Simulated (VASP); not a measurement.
Input of a VASP 6.6.1 run:

File INCAR:

```
ALGO = Normal ; EDIFF = 1E-6
ENCUT = 700 ; GGA = PS
GGA_COMPAT = F ; ISIF = 2
ISMEAR = 0 ; LASPH = T
LCHARG = F ; LREAL = F
LWAVE = F ; NBANDS = 24
NELM = 120 ; PREC = Accurate
SIGMA = 0.02
```

KPOINTS

```
k-points
0
Gamma
  8 8 8
```

The input POSCAR:

```
CdF2
1.0
    0.0262395600      2.8636411800      2.8043462400
    2.7737962800      0.0596990400      2.7708867600
    2.7591948000      2.8155802200      0.0743005200
Cd F
1 2
Direct
    0.0014086860     -0.0038919822      0.0043522643
    0.2471455085      0.2582628062      0.2529213066
    0.7514458055      0.7456291759      0.7427264291
```

Potentials or basis: VASP PAW PBE potentials, release 64 (Cd_sv_GW, F).

The run is started by

```sh
$ cat potpaw_PBE.64/Cd_sv_GW/POTCAR potpaw_PBE.64/F/POTCAR > POTCAR
$ mpirun -np 1 vasp_std > vasp.out
```

Q: Predict the largest force.

A: 0.173 eV/Å.

Q: What does it give for the pressure?

A: -7.5 GPa.

Forces in eV/Å, atoms in the order of the input:
```
Cd  -0.005 -0.082  0.060
F   -0.152  0.013 -0.080
F    0.157  0.069  0.021
```

Caveat: the cell differs from its parent crystal (atoms moved at random and the cell strained at random); the cell stands under tension; the PAW data sets were made with another functional, which shifts forces and pressure a little.

Run time: the PBEsol single point behind this (3 atoms in its input) needed 9 min of wall time on one MPI rank of Intel Xeon Platinum 8259CL (Skylake/Cascade Lake). The host was shared, so the time is rough.
